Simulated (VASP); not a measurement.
Here is a VASP 6.6.1 calculation.

The input INCAR:

```
SYSTEM = MgZr2O3
  ALGO = Normal
  EDIFF = 1E-6
  ENCUT = 600
  GGA = PE
  GGA_COMPAT = .FALSE.
  ISIF = 2
  ISMEAR = 0
  LASPH = .TRUE.
  LCHARG = .FALSE.
  LREAL = .FALSE.
  LWAVE = .FALSE.
  NBANDS = 31
  NELM = 120
  PREC = Accurate
  SIGMA = 0.1
```

File KPOINTS:

```
k-points
0
G
  12 12 4
  0 0 0
```

File POSCAR:

```
MgZr2O3
1.0
    2.8720090536      0.0000000000      0.0000000000
   -1.4360045268      2.4872328003      0.0000000000
    0.0000000000      0.0000000000      8.3490565021
Mg Zr O
1 2 3
Direct
    0.0000000000      0.0000000000      0.5000000000
    0.3333333333      0.6666666667      0.1799615219
    0.6666666667      0.3333333333      0.8200384781
    0.3333333333      0.6666666667      0.6351887743
    0.6666666667      0.3333333333      0.3648112257
    0.0000000000      0.0000000000      0.0000000000
```

Potentials or basis: VASP PAW PBE potentials, release 64 (Mg, Zr_sv, O).

Command:

```bash
$ cat potpaw_PBE.64/Mg/POTCAR potpaw_PBE.64/Zr_sv/POTCAR potpaw_PBE.64/O/POTCAR > POTCAR
$ mpirun -np 1 vasp_std > vasp.out
```

(1) What does it give for the largest force?

(2) What does it give for the pressure?

Results:

(1) 0.045 eV/Å.

(2) 30.4 GPa.

Caveat: the cell stands under pressure.

Cost: the PBE single point behind this (6 atoms in its input) took 1.7 min of wall time on one MPI rank of Intel Xeon 8481C. The host was shared with other jobs.
